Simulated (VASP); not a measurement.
Write the native input for VASP 6.6.1 that does the following.

| Item | Value |
| --- | --- |
| Task | single point |
| Functional | PBE |
| Potentials or basis | VASP PAW PBE potentials, release 64 (Tm, B, F) |
| Cutoff | 600 eV |
| k mesh | 8 × 8 × 8 |
| Occupations | gaussian, width 0.1 eV |
| Spin | no spin polarisation |
| Dipole correction | no |
| Further INCAR settings | ALGO = Normal; EDIFF = 1e-06; NBANDS = 48 |

The structure of Tm3BF lies in POSCAR:

```
Tm3BF
1.0
    4.5465666600      0.0000000000      0.0000000000
    0.0000000000      4.5465666600      0.0000000000
    0.0000000000      0.0000000000      4.5465666600
Tm B F
3 1 1
Direct
    0.5000000000      0.0000000000      0.0000000000
    0.0000000000      0.5000000000      0.0000000000
    0.0000000000      0.0000000000      0.5000000000
    0.5000000000      0.5000000000      0.5000000000
    0.0000000000      0.0000000000      0.0000000000
```

The cell was built from a structure type or drawn by symmetry, and may not be a known phase.

One way to write it, as run:

INCAR

```
SYSTEM = Tm3BF
PREC     = Accurate       ! precision mode
ENCUT    = 600            ! plane-wave cutoff, eV
EDIFF    = 1E-6           ! SCF threshold, eV
ISMEAR   = 0              ! smearing method
SIGMA    = 0.1            ! smearing width, eV
LREAL    = .False.        ! projectors in reciprocal space
LASPH    = .True.         ! aspherical terms in the spheres
NELM     = 200            ! most SCF steps
ALGO     = Normal         ! electronic algorithm
ISIF     = 2              ! what is computed and relaxed
LWAVE    = .False.        ! write WAVECAR
LCHARG   = .False.        ! write CHGCAR
GGA      = PE             ! functional
NBANDS   = 48             ! bands
GGA_COMPAT= .False.      
LMAXMIX  = 6              ! l up to which the mixer works
```

KPOINTS

```
Automatic mesh
0
Gamma
  8 8 8
  0 0 0
```

Potentials or basis: VASP PAW PBE potentials, release 64 (Tm, B, F).

Run with:

```bash
$ cat potpaw_PBE.64/Tm/POTCAR potpaw_PBE.64/B/POTCAR potpaw_PBE.64/F/POTCAR > POTCAR
$ mpirun -np 1 vasp_std > vasp.out
```

It gave:

| Property | Result |
| --- | --- |
| Pressure | 3.5 GPa |
| Band gap on the k mesh | zero (an odd number of electrons rules out a gap without spin polarisation) |

Caveat: the cell stands under pressure; spin-orbit coupling is left out, which moves the levels of the heavy elements; an odd number of electrons without spin polarisation forces a metal; a magnetic or distorted state may lie lower; the run has no spin polarisation; semilocal functionals describe open f shells poorly, which spoils levels, moments and volumes.

Run time: 3.5 min on 1 thread of Intel(R) Xeon(R) 6975P-C (Granite Rapids), with other jobs on the host, peak memory 0.33 GiB.
